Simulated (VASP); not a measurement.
Set up this calculation in VASP 6.6.1, as the native input.

```
Task                   : single point
Functional             : LDA
Potentials or basis    : VASP PAW LDA potentials, release 64 (Fe)
Cutoff                 : 520 eV
k mesh                 : 17 × 17 × 5
Occupations            : fermi-dirac, width 0.05 eV
Spin                   : collinear spin, ferromagnetic start
Starting moments       : [2.5, 2.5, 2.5, 2.5] μB
Dipole correction      : no
Further INCAR settings : ALGO = Normal; EDIFF = 1e-06; NBANDS = 28
```

The structure of Fe lies in POSCAR:

```
Fe
1.0
    2.4275602445      0.0000000000      0.0000000000
   -1.2137801223      2.1023288409      0.0000000000
    0.0000000000      0.0000000000      7.8146957411
Fe
4
Direct
    1.0000000000      1.0000000000      0.0000000000
    0.0000000000      0.0000000000      0.5000000000
    0.3333333333      0.6666666667      0.2500000000
    0.6666666667      0.3333333333      0.7500000000
```

This isn't the form of Fe at room conditions, which is bcc.

One way to write it, as run:

INCAR

```
ALGO = Normal
EDIFF = 1E-6
ENCUT = 520
GGA = CA
ISIF = 2
ISMEAR = -1
ISPIN = 2
LASPH = True
LCHARG = False
LMAXMIX = 4
LORBIT = 11
LREAL = False
LWAVE = False
MAGMOM = 2.5 2.5 2.5 2.5
NBANDS = 28
NELM = 150
PREC = Accurate
SIGMA = 0.05
```

KPOINTS

```
k-points
0
Gamma
  17 17 5
```

Potentials or basis: VASP PAW LDA potentials, release 64 (Fe).

Command:

```console
$ cat potpaw_LDA.64/Fe/POTCAR > POTCAR
$ mpirun -np 1 vasp_std > vasp.out
```

Results of the run:

```yaml
Pressure: -12.6 GPa
Net_moment: 0.23 μB per cell
Site_moments: Fe +0.00, +0.11 (each value once) μB
Valence_electrons_inside_the_program's_atomic_spheres: Fe 7.57
```

Caveat: the cell stands under tension.

Run time: 7.7 min on 1 thread of Intel(R) Xeon(R) Platinum 8259CL CPU @ 2.50GHz (Skylake/Cascade Lake), with other jobs on the host, peak memory 0.25 GiB.
